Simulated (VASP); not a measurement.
# LiCl (P6_3/mmc) in VASP: notebook, part 2 of 2

VASP 6.6.1. Earlier steps stand in the parts before.

**3. Single point, PBE-based screened hybrid with 15 % exact exchange**

File POSCAR:

```
LiCl
1.0
    4.1618736060      0.0000000000      0.0000000000
   -2.0809368030      3.6042882701      0.0000000000
    0.0000000000      0.0000000000      5.2325458168
Li Cl
2 2
Direct
    0.3333333333      0.6666666667      0.2500000000
    0.6666666667      0.3333333333      0.7500000000
    0.6666666667      0.3333333333      0.2500000000
    0.3333333333      0.6666666667      0.7500000000
```

File INCAR.step1:

```
ALGO = Normal ; EDIFF = 1E-5
ENCUT = 520 ; GGA = PE
ISIF = 2 ; ISMEAR = 0
LASPH = True ; LCHARG = False
LREAL = False ; LWAVE = True
NBANDS = 18 ; NELM = 100
PREC = Accurate ; SIGMA = 0.01
```

File INCAR.step2:

```
AEXX = 0.15 ; ALGO = Normal
EDIFF = 1E-6 ; ENCUT = 520
GGA = PE ; HFSCREEN = 0.3
ISIF = 2 ; ISMEAR = 0
ISTART = 1 ; LASPH = True
LCHARG = False ; LHFCALC = True
LREAL = False ; LWAVE = False
NBANDS = 18 ; NELM = 100
PREC = Accurate ; PRECFOCK = Normal
SIGMA = 0.01
```

File KPOINTS:

```
k-points
0
Gamma
  6 6 2
```

Potentials or basis: VASP PAW PBE potentials, release 64 (Li_sv, Cl).

Started as:

```console
$ cat potpaw_PBE.64/Li_sv/POTCAR potpaw_PBE.64/Cl/POTCAR > POTCAR
$ cp INCAR.step1 INCAR
$ mpirun -np 1 vasp_std > vasp.out
$ cp INCAR.step2 INCAR
$ mpirun -np 1 vasp_std > vasp.out
```

OUTCAR:

```text
AEXX = 0.15
   EDIFF = 1E-6
   ENCUT = 520
   GGA = PE
   HFSCREEN = 0.3
   ISIF = 2
   ISMEAR = 0
   ISTART = 1
   LASPH = True
   LHFCALC = True
   LREAL = False
   NELM = 100
   PREC = Accurate
   PRECFOCK = Normal

 ion  position               nearest neighbor table
   1  0.333  0.667  0.250-   3 2.40   3 2.40   3 2.40   4 2.62   4 2.62
   2  0.667  0.333  0.750-   4 2.40   4 2.40   4 2.40   3 2.62   3 2.62
   3  0.667  0.333  0.250-   1 2.40   1 2.40   1 2.40   2 2.62   2 2.62
   4  0.333  0.667  0.750-   2 2.40   2 2.40   2 2.40   1 2.62   1 2.62

  LATTYP: Found a hexagonal cell.
 ALAT       =     4.1618736060
 C/A-ratio  =     1.2572572625

  Lattice vectors:

 A1 = (   4.1618736060,   0.0000000000,   0.0000000000)
 A2 = (  -2.0809368030,   3.6042882701,   0.0000000000)
 A3 = (   0.0000000000,   0.0000000000,   5.2325458168)

Analysis of symmetry for initial positions (statically):
=====================================================================
 Subroutine PRICEL returns:
 Original cell was already a primitive cell.

 Routine SETGRP: Setting up the symmetry group for a
 hexagonal supercell.

 Subroutine GETGRP returns: Found 24 space group operations
 (whereof 12 operations were pure point group operations)
 out of a pool of 24 trial point group operations.

The static configuration has the point symmetry D_3d.
 The point group associated with its full space group is D_6h.

Analysis of symmetry for dynamics (positions and initial velocities):
=====================================================================
 Subroutine PRICEL returns:
 Original cell was already a primitive cell.

 Routine SETGRP: Setting up the symmetry group for a
 hexagonal supercell.

 Subroutine GETGRP returns: Found 24 space group operations
 (whereof 12 operations were pure point group operations)
 out of a pool of 24 trial point group operations.

The dynamic configuration has the point symmetry D_3d.
 The point group associated with its full space group is D_6h.

 Subroutine INISYM returns: Found 24 space group operations
 (whereof 12 operations are pure point group operations),
 and found     1 'primitive' translations

----------------------------------------------------------------------------------------

                                     Primitive cell

  volume of cell :      78.4913

  direct lattice vectors                    reciprocal lattice vectors
     4.161873606  0.000000000  0.000000000     0.240276398  0.138723643  0.000000000
    -2.080936803  3.604288270  0.000000000     0.000000000  0.277447286  0.000000000
     0.000000000  0.000000000  5.232545817     0.000000000  0.000000000  0.191111561

  length of vectors
     4.161873606  4.161873606  5.232545817     0.277447286  0.277447286  0.191111561

  position of ions in fractional coordinates (direct lattice)
     0.333333333  0.666666667  0.250000000
     0.666666667  0.333333333  0.750000000
     0.666666667  0.333333333  0.250000000
     0.333333333  0.666666667  0.750000000

  ion indices of the primitive-cell ions
   primitive index   ion index
                 1           1
                 2           2
                 3           3
                 4           4

[... 40 lines left out ...]
  0.333333  0.166667  0.500000     12.000000
  0.333333  0.333333  0.500000      2.000000
   k-points           NKPTS =     14   k-points in BZ     NKDIM =     72   number of bands    NBANDS=     18
   number of dos      NEDOS =    301   number of ions     NIONS =      4
   total plane-waves  NPLWV =  40960
   dimension x,y,z NGX =    32 NGY =   32 NGZ =   40
   dimension x,y,z NGXF=    64 NGYF=   64 NGZF=   80
   ions per type =               2   2
   NGX,Y,Z   is equivalent  to a cutoff of  12.78, 12.78, 12.71 a.u.
   NGXF,Y,Z  is equivalent  to a cutoff of  25.56, 25.56, 25.42 a.u.
 SYSTEM =  unknown system
   PREC   = accura    normal or accurate (medium, high low for compatibility)
   ISTART =      1    job   : 0-new  1-cont  2-samecut
   ICHARG =      0    charge: 1-file 2-atom 10-const
   ISPIN  =      1    spin polarized calculation?
   LNONCOLLINEAR =      F non collinear calculations
   LSORBIT =      F    spin-orbit coupling
   LASPH  =      T    aspherical Exc in radial PAW
   ENCUT  =  520.0 eV  38.22 Ry    6.18 a.u.   7.74  7.74  9.73*2*pi/ulx,y,z
   NELM   =    100;   NELMIN=  2; NELMDL=  0     # of ELM steps
   EDIFF  = 0.1E-05   stopping-criterion for ELM
   LREAL  =      F    real-space projection
   EDIFFG = 0.1E-04   stopping-criterion for IOM
   NSW    =      0    number of steps for IOM
   IBRION =     -1    ionic relax: 0-MD 1-quasi-New 2-CG
   NFREE  =      0    steps in history (QN), initial steepest desc. (CG)
   ISIF   =      2    stress and relaxation
   ISYM   =      3    0-nonsym 1-usesym 2-fastsym
   POTIM  = 0.5000    time-step for ionic-motion
   TEBEG  =    0.0;   TEEND  =   0.0 temperature during run
   PSTRESS=    0.0 pullay stress
   NELECT =      20.0000    total number of electrons
   NUPDOWN=      -1.0000    fix difference up-down
   EMIN   =  10.00;   EMAX   =-10.00  energy-range for DOS
   EFERMI =   0.00;   METHOD = LEGACY
   ISMEAR =     0;   SIGMA  =   0.01  broadening in eV -4-tet -1-fermi 0-gaus
   EFERMI_NEDOS =   21; number of points for ismear=-14 and -15
   IALGO  =     38    algorithm
   IMIX   =      1    mixing-type and parameters
     AMIX     =   0.40;   BMIX     =  1.00
     AMIX_MAG =   1.60;   BMIX_MAG =  1.00
  volume/ion in A,a.u.               =      19.62       132.42
  Fermi-wavevector in a.u.,A,eV,Ry     =   1.037873  1.961296 14.655938  1.077181
  Thomas-Fermi vector in A             =   2.172331
   LORBIT       =      0    0 simple, 1 ext, 2 COOP (PROOUT), +10 PAW based schemes
   GGA     = PE    functional components
   LHFCALC =     T    Hartree Fock is set to
   PRECFOCK=normal    Normal, Fast or Accurate (Low or Medium for compatibility)
   ENCUT4O =  -1.0   cutoff for four orbital integrals eV
   NKREDX  =     1    reduce k-point grid by
   NKREDY  =     1    reduce k-point grid by
   NKREDZ  =     1    reduce k-point grid by
   AEXX    =    0.1500 exact exchange contribution
   HFSCREEN=    0.3000 screening length (either q_TF or 0.3 A-1)
   HFSCREENC=   0.3000 screening length for correlation (either q_TF or 0.3 A-1)
   ENCUTFOCK=  -1.0 apply spherical cutoff to Coloumb kernel
   IVDW    =     0    specifies the selected vdW correction
   LEPSILON=     F    determine dielectric tensor
   LRPA    =     F    only Hartree local field effects (RPA)
 non-spin polarized calculation
 Gauss-broadening in eV      SIGMA  =   0.01
  energy-cutoff  :      520.00
  volume of cell :       78.49
 maximum number of plane-waves:      2149
 NGX is ok and might be reduce to    32

 number of electron      19.9999992 magnetization

 Free energy of the ion-electron system (eV)
  ---------------------------------------------------
  ext. energy  EPLUGINS =         0.00000000
  ---------------------------------------------------
  free energy    TOTEN  =       -15.84632484 eV

  energy without entropy =      -15.84632484  energy(sigma->0) =      -15.84632484

 E-fermi :  -0.6777     XC(G=0):  -7.2042

 val. band max:       -0.8273101783   @ k =   0.0000   0.0000   0.0000
 cond. band min:       5.4582828741   @ k =   0.0000   0.0000   0.0000
 fundamental gap:      6.2855930524
 Fermi energy:        -0.6776700429

 k-point     1 :       0.0000    0.0000    0.0000
  band No.  band energies     occupation
      1     -45.9772      2.00000
      2     -45.9731      2.00000
      3     -14.9043      2.00000
      4     -14.1358      2.00000
      5      -3.7256      2.00000
      6      -2.2624      2.00000
[... 271 lines left out ...]
      5      -3.2600      2.00000
      6      -3.2600      2.00000
[... 10 lines left out ...]
     17      11.8055      0.00000
     18      11.8056      0.00000

------------------------ aborting loop because EDIFF is reached ----------------------------------------

  FORCE on cell =-STRESS in cart. coord.  units (eV):
  Direction    XX          YY          ZZ          XY          YZ          ZX
  --------------------------------------------------------------------------------------
  -------------------------------------------------------------------------------------
  Total        0.1208807      0.1208807      0.1713123     -0.0000000      0.0000000      0.0000000
  in kB        2.4674381      2.4674381      3.4968554     -0.0000000      0.0000000      0.0000000
  external PRESSURE =       2.8105772 kB  Pullay stress =       0.0000000 kB

 VOLUME and BASIS-vectors are now :
 -----------------------------------------------------------------------------
  energy-cutoff  :      520.00
  volume of cell :       78.49
      direct lattice vectors                 reciprocal lattice vectors
     4.161873606  0.000000000  0.000000000     0.240276398  0.138723643  0.000000000
    -2.080936803  3.604288270  0.000000000     0.000000000  0.277447286  0.000000000
     0.000000000  0.000000000  5.232545817     0.000000000  0.000000000  0.191111561

 POSITION                                       TOTAL-FORCE (eV/Angst)
 -----------------------------------------------------------------------------------
     -0.00000      2.40286      1.30814         0.000000      0.000000      0.000000
      2.08094      1.20143      3.92441         0.000000      0.000000     -0.000000
      2.08094      1.20143      1.30814         0.000000     -0.000000     -0.000000
     -0.00000      2.40286      3.92441         0.000000      0.000000     -0.000000
 -----------------------------------------------------------------------------------
    total drift:                               -0.000000     -0.000000      0.000000

  FREE ENERGIE OF THE ION-ELECTRON SYSTEM (eV)
  ---------------------------------------------------
  free  energy   TOTEN  =       -15.8463248364 eV

  energy  without entropy=      -15.8463248364  energy(sigma->0) =      -15.84632484
```

Wall time 8.9 min (1 thread of AMD EPYC 9R45 (Zen 5), shared host); peak memory 0.28 GiB.

What came out:

```yaml
Free_energy: -15.8463 eV
Band_gap_on_the_k_mesh: 6.29 eV
```

Caveat: the k points lie up to 0.60 Å⁻¹ apart; the cutoff is under 1.25 times the usual one of these potentials, so pressure, stress and relaxed cells hold a basis-set (Pulay) error; the PAW data sets were made with another functional, which shifts forces and pressure a little.

**4. Single point, HSE06**

POSCAR is that of step 3.

File INCAR.step1:

```
ALGO = Normal
EDIFF = 1E-5
ENCUT = 520
GGA = PE
ISIF = 2
ISMEAR = 1
LASPH = True
LCHARG = False
LREAL = False
LWAVE = True
NBANDS = 18
NELM = 80
PREC = Accurate
SIGMA = 0.001
```

File INCAR.step2:

```
ALGO = Normal
EDIFF = 1E-6
ENCUT = 520
GGA = PE
HFSCREEN = 0.2079
ISIF = 2
ISMEAR = 1
ISTART = 1
LASPH = True
LCHARG = False
LHFCALC = True
LREAL = False
LWAVE = False
NBANDS = 18
NELM = 80
PREC = Accurate
PRECFOCK = Normal
SIGMA = 0.001
```

KPOINTS is that of step 3.

Started as:

```console
$ cat potpaw_PBE.64/Li_sv/POTCAR potpaw_PBE.64/Cl/POTCAR > POTCAR
$ cp INCAR.step1 INCAR
$ mpirun -np 1 vasp_std > vasp.out
$ cp INCAR.step2 INCAR
$ mpirun -np 1 vasp_std > vasp.out
```

It took 9.4 min on 1 thread of AMD EPYC 9R45 (Zen 5), shared host; peak memory 0.28 GiB.

Results (log left out):

```
Free energy            : -16.9211 eV
Band gap on the k mesh : 6.95 eV
```

Levels at points of the mesh, in eV from the valence-band top:
```csv
k point,band 6,band 7,band 8,band 9,band 10,band 11,band 12,band 13,band 14,band 15
"(0.00, 0.00, 0.00)",-1.48,-1.48,-0.65,-0.65,0.00,6.95,9.40,10.22,10.22,11.67
"(0.50, 0.00, 0.00)",-2.03,-2.00,-1.52,-1.05,-0.70,8.59,9.92,10.24,11.83,11.86
"(0.00, 0.00, 0.50)",-1.56,-1.07,-1.07,-1.07,-1.07,8.94,8.94,10.24,10.24,10.24
"(0.50, 0.00, 0.50)",-2.70,-1.42,-1.42,-0.52,-0.52,8.55,8.55,10.71,10.71,12.96
```

Caveat: the k points lie up to 0.60 Å⁻¹ apart; the cutoff is under 1.25 times the usual one of these potentials, so pressure, stress and relaxed cells hold a basis-set (Pulay) error; the PAW data sets were made with another functional, which shifts forces and pressure a little.

**5. The runs side by side**

| level | smearing | share of exact exchange | screening parameter | gap on the mesh (eV) |
| --- | --- | --- | --- | --- |
| HSE06+D3(BJ) | gaussian 0.01 eV | 0.25 | 0.2079 1/Å | 6.95 |
| PBE-based screened hybrid with 15 % exact exchange | gaussian 0.01 eV | 0.15 | 0.3 1/Å | 6.29 |
| HSE06 | methfessel-paxton 0.001 eV | 0.25 | 0.2079 1/Å | 6.95 |

Alike in all rows: task single point; potentials or basis VASP PAW PBE potentials, release 64 (Li_sv, Cl); no spin polarisation; cell as given; k mesh 6 × 6 × 2; cutoff (eV) 520.

Caveats: all runs use coarse meshes; the cutoff is under 1.25 times the usual one of these potentials, so pressure, stress and relaxed cells hold a basis-set (Pulay) error; the PAW data sets were made with another functional, which shifts forces and pressure a little.

Absolute energies hang on the potentials; compare differences alone.
